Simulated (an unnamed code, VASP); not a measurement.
# HgTe: VASP beside the unnamed code

File INCAR:

```
SYSTEM = HgTe
PREC = Accurate ; ENCUT = 520
EDIFF = 1E-6 ; ISMEAR = 0
SIGMA = 0.15 ; LREAL = .FALSE.
LASPH = .TRUE. ; NELM = 80
ALGO = Normal ; ISIF = 2
LWAVE = .FALSE. ; LCHARG = .FALSE.
GGA = PS ; NBANDS = 26
```

Contents of KPOINTS:

```
regular mesh
0
G
  12 12 8
  0 0 0
```

POSCAR

```
HgTe
1.0
    2.9995453784     -3.0001352822      0.0000000000
    2.9995453784      3.0001352822      0.0000000000
    0.0000000000      0.0000000000      6.0086701413
Hg Te
2 2
Direct
    0.2577693400      0.7422306600      0.7500000000
    0.7581328702      0.2418671298      0.2500000000
    0.7373672712      0.2626327288      0.7500000000
    0.2376338562      0.7623661438      0.2500000000
```

Input for the unnamed code:

```yaml
crystal:
  lattice:
    - [2.9995453784, -3.0001352822, 0.0]
    - [2.9995453784, 3.0001352822, 0.0]
    - [0.0, 0.0, 6.0086701413]
  atoms:
    - { symbol: Hg, position: [0.25776934, 0.74223066, 0.75] }
    - { symbol: Hg, position: [0.7581328702, 0.2418671298, 0.25] }
    - { symbol: Te, position: [0.7373672712, 0.2626327288, 0.75] }
    - { symbol: Te, position: [0.2376338562, 0.7623661438, 0.25] }
basis:
  ecutwfc: 420
kpoints:
  mp_grid: { grid: [12, 12, 8] }
hamiltonian:
  xc: pbesol
scf:
  occupations: { method: gaussian, width: 0.15 }
output:
  forces: true
  stress: true
  eigenvalues: true
```

Change from the starting cell: mode 7 (91.4 1/cm) frozen in, largest displacement +0.075 Å.

Alike in both runs: task single point; functional PBEsol; k mesh 12 × 12 × 8; occupations gaussian, width 0.15 eV; no spin polarisation.

```csv
,VASP,unnamed code
version,VASP 6.6.1,unnamed code
potentials or method,"VASP PAW PBE potentials, release 64 (Hg, Te), cutoff 520 eV","scalar-relativistic, plane waves, PAW"
valence electrons in the cell,36,72
```

The unnamed code gave:

```
gap on the k mesh at the Fermi level (eV)                     : none
pressure (GPa)                                                : 0.4
traceless stress, the component that is largest in VASP (GPa) : 0.74
rms of the force components (eV/Å)                            : 0.181
```

Problem. Which values does VASP return?

Solution. gap on the k mesh at the Fermi level (eV): none; pressure (GPa): 0.6; traceless stress, the component that is largest in VASP (GPa): 0.75; rms of the force components (eV/Å): 0.185.

VASP's potentials were made for PBE, not for PBEsol. Atom by atom the forces differ by 0.004 eV/Å (rms over components). A gap of «none» marks a metal or a gap that the smearing closes. The functional is the same, so the differences come from potentials, cutoffs and numerics. VASP's potentials hold 36 valence electrons a cell and the unnamed code's 72, so a difference there can come from the potentials and not from the codes.

Spin-orbit coupling is off throughout.

Cost of the runs:

|  | VASP | unnamed code |
| --- | --- | --- |
| wall time | not given | 21 s |
| run on | 1 core | 2 threads |
| processor | Intel Xeon 8259CL | Intel Xeon 6975P-C (Granite Rapids) |
| launch command | `mpirun -np 1 vasp_std > vasp.out` | `dft run input.yaml --threads 2 --pin off --max-ram 5120MiB --backend cpu --events-out ev --progress --plain --runs-dir out` |

Each run was timed once on a shared host, so it is rough. A run may also have computed things that aren't shown. The unnamed code was a development build. These times show the scale of the cost.
